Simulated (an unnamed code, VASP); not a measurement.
# PtS2: VASP beside the unnamed code

```
CELL_PARAMETERS angstrom
3.57133 0.00000 0.00000
-1.78566 3.09286 0.00000
0.00000 0.00000 22.16144
ATOMIC_POSITIONS crystal
S 0.66667 0.33333 0.33843
S 0.33333 0.66667 0.44641
S 0.66667 0.33333 0.55359
S 0.33333 0.66667 0.66157
Pt 0.00000 0.00000 0.39242
Pt 0.00000 0.00000 0.60758
```

Alike in both runs: task relaxation of the atoms; functional PBEsol; k mesh 12 × 12 × 1; occupations gaussian, width 0.05 eV; no spin polarisation.

```csv
,VASP,unnamed code
version,VASP 6.6.1,unnamed code
potentials or method,"VASP PAW PBE potentials, release 64 (S, Pt)","scalar-relativistic, plane waves, PAW"
plane-wave cutoff (eV),520,420
valence electrons in the cell,44,60
```

The unnamed code gave:

- gap on the k mesh at the Fermi level, each at its own relaxed structure (eV): 0.77

Task: What did VASP give for the same quantities?

Result: gap on the k mesh at the Fermi level, each at its own relaxed structure (eV): 0.78.

VASP's potentials were made for PBE, not for PBEsol. VASP's potentials hold 44 valence electrons a cell and the unnamed code's 60, so a difference there can come from the potentials and not from the codes.

Spin-orbit coupling is off throughout.

Cost of the runs:

|  | VASP | unnamed code |
| --- | --- | --- |
| wall time | not given | 22 s |
| run on | 1 core | 2 threads |
| processor | Intel Xeon 8481C | Arm Neoverse V1 |
| launch command | `mpirun -np 1 vasp_std > vasp.out` | `dft run input.yaml --threads 2 --pin off --max-ram 5632MiB --backend cpu --events-out ev --progress --plain --runs-dir out` |

Each run was timed once on a shared host, so it is rough. The unnamed code's time covers its whole relaxation, of 3 steps. The unnamed code was a development build.
